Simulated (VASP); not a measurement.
# HfTi4S8: single point with PBE

The system is HfTi4S8, a slab with vacuum.

```
Ti S Hf
1.0
     6.82000    0.00000    0.00000
    -3.41000    5.90629    0.00000
     0.00000    0.00000   14.90000
Ti S Hf
4 8 1
Direct
  0.00553 0.00874 0.17199
  0.99687 0.48211 0.15296
  0.51175 0.01072 0.17250
  0.50734 0.50726 0.16361
  0.36139 0.21180 0.28086
  0.17206 0.32093 0.06899
  0.29416 0.66256 0.26184
  0.17310 0.83564 0.07755
  0.81712 0.12364 0.28136
  0.65921 0.32208 0.06949
  0.87929 0.66263 0.26191
  0.67645 0.84401 0.07504
  0.57632 0.64145 0.33908
```

```
Program             : VASP 6.6.1
Task                : single point
Functional          : PBE
Potentials or basis : VASP PAW PBE potentials, release 64 (Ti_sv, S, Hf_pv)
Cutoff              : 400 eV
k mesh              : 4 × 4 × 1
Occupations         : gaussian, width 0.15 eV
Spin                : no spin polarisation
```

```json
{"Largest force": "0.126 eV/Å", "Band gap on the k mesh": "zero (bands 53 and 54 overlap by 0.26 eV)"}
```

Forces on the atoms (eV/Å):
```
Ti   0.007  0.008  0.047
Ti  -0.008  0.062 -0.066
Ti   0.010  0.000  0.040
Ti   0.007  0.017  0.017
S   -0.003  0.032  0.020
S    0.000 -0.009 -0.013
S    0.037 -0.028  0.016
S   -0.002  0.038 -0.032
S   -0.003 -0.085  0.093
S    0.000 -0.014 -0.021
S   -0.045 -0.030  0.017
S    0.003  0.022 -0.001
Hf  -0.005 -0.012 -0.116
```

Levels at points of the mesh, in eV from the Fermi level:
```csv
k point,band 51,band 52,band 53,band 54,band 55,band 56
"(0.00, 0.00, 0.00)",-1.10,-0.71,-0.29,-0.20,0.12,0.15
"(0.50, 0.00, 0.00)",-1.84,-0.26,-0.07,0.15,0.28,0.44
"(0.00, 0.50, 0.00)",-1.64,-0.60,-0.10,0.15,0.46,0.50
"(0.50, 0.50, 0.00)",-1.85,-0.25,-0.06,0.13,0.29,0.45
```

It took 23 min on 1 thread of Oxide Virtual Turin-like Processor (shared host), peak memory 0.57 GiB.

Caveat: there is no dipole correction, which matters where the two faces differ; spin-orbit coupling is left out, which moves the levels of the heavy elements.
